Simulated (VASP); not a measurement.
Wanted: the native input for a VASP 6.6.1 run.

```yaml
Task: single point
Functional: r2SCAN
Potentials_or_basis: VASP PAW PBE potentials, release 64 (Fe, Pt)
Cutoff: 520 eV
k_mesh: 6 × 6 × 6
Occupations: gaussian, width 0.1 eV
Spin: collinear spin, ferromagnetic start
Starting_moments: "[4.0, 0.0] μB"
Dipole_correction: no
Further_INCAR_settings: ALGO = Normal; EDIFF = 1e-07; NBANDS = 20
```

Crystal: FePt.

```
CELL_PARAMETERS angstrom
2.72350 0.00000 0.00000
0.00000 2.72350 0.00000
0.00000 0.00000 3.72000
ATOMIC_POSITIONS crystal
Fe 0.00000 0.00000 0.00000
Pt 0.50000 0.50000 0.50000
```

One way to write it, as run:

POSCAR

```
FePt
1.0
    2.7235000000      0.0000000000      0.0000000000
    0.0000000000      2.7235000000      0.0000000000
    0.0000000000      0.0000000000      3.7200000000
Fe Pt
1 1
Direct
    0.0000000000      0.0000000000      0.0000000000
    0.5000000000      0.5000000000      0.5000000000
```

INCAR.step1

```
SYSTEM = FePt
  PREC = Accurate
  ENCUT = 520
  ISMEAR = 0
  SIGMA = 0.1
  LREAL = .False.
  LASPH = .True.
  NELM = 150
  ISPIN = 2
  MAGMOM = 4 0
  LMAXMIX = 4
  NBANDS = 20
  GGA = PE
  ALGO = Normal
  EDIFF = 1E-4
  LWAVE = .True.
  LCHARG = .False.
```

INCAR.step2

```
SYSTEM = FePt
  PREC = Accurate
  ENCUT = 520
  EDIFF = 1E-7
  ISMEAR = 0
  SIGMA = 0.1
  LREAL = .False.
  LASPH = .True.
  NELM = 150
  ALGO = Normal
  ISIF = 2
  LWAVE = .False.
  LCHARG = .False.
  ISPIN = 2
  MAGMOM = 4 0
  LORBIT = 11
  LMAXMIX = 4
  METAGGA = R2SCAN
  LMIXTAU = .True.
  NBANDS = 20
  ISTART = 1
```

KPOINTS

```
Automatic mesh
0
Gamma
  6 6 6
  0 0 0
```

Potentials or basis: VASP PAW PBE potentials, release 64 (Fe, Pt).

The run is started by

```console
$ cat potpaw_PBE.64/Fe/POTCAR potpaw_PBE.64/Pt/POTCAR > POTCAR
$ cp INCAR.step1 INCAR
$ mpirun -np 1 vasp_std > vasp.out
$ cp INCAR.step2 INCAR
$ mpirun -np 1 vasp_std > vasp.out
```

It gave:

The pressure is 1.6 GPa and the net moment is 3.54 μB per cell. The site moments are Fe +3.25; Pt +0.32 μB and the valence electrons inside the program's atomic spheres are Fe 6.95; Pt 9.47.

Caveat: the k points lie up to 0.38 Å⁻¹ apart; the PAW data sets were made with another functional, which shifts forces and pressure a little.

It took 2.3 min on 1 thread of Intel(R) Xeon(R) Processor (Emerald Rapids) (shared host), peak memory 0.18 GiB.
